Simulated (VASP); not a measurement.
# C: single point with PBE

C:

```
C
1.0
     2.49176    0.00000    0.00000
    -1.24588    2.15793    0.00000
     0.00000    0.00000    6.84983
C
4
Direct
  0.00000 0.00000 0.00000
  0.00000 0.00000 0.50000
  0.33333 0.66667 0.00500
  0.66667 0.33333 0.50500
```

```
Program             : VASP 6.6.1
Task                : single point
Functional          : PBE
Potentials or basis : VASP PAW PBE potentials, release 64 (C)
Cutoff              : 600 eV
k mesh              : 11 × 11 × 4
Occupations         : methfessel-paxton, width 0.05 eV
Spin                : no spin polarisation
```

```json
{
  "Pressure": "-7.2 GPa",
  "Largest force": "0.573 eV/Å"
}
```

Forces in eV/Å, atoms in the order of the input:
```
C    0.000  0.000  0.573
C    0.000  0.000  0.573
C    0.000  0.000 -0.573
C    0.000  0.000 -0.573
```

Stress tensor (GPa, compression positive):
```
-11.95   0.00   0.00
  0.00 -11.95   0.00
  0.00   0.00   2.25
```

Wall time 18 s on 1 thread of Intel Xeon 8481C, with other jobs on the host, peak memory 0.16 GiB.

Caveat: the stress differs along the axes, from -12 to 2 GPa; this functional lacks dispersion, which binds layers or chains, so the pressure and a relaxed spacing across them are unreliable.
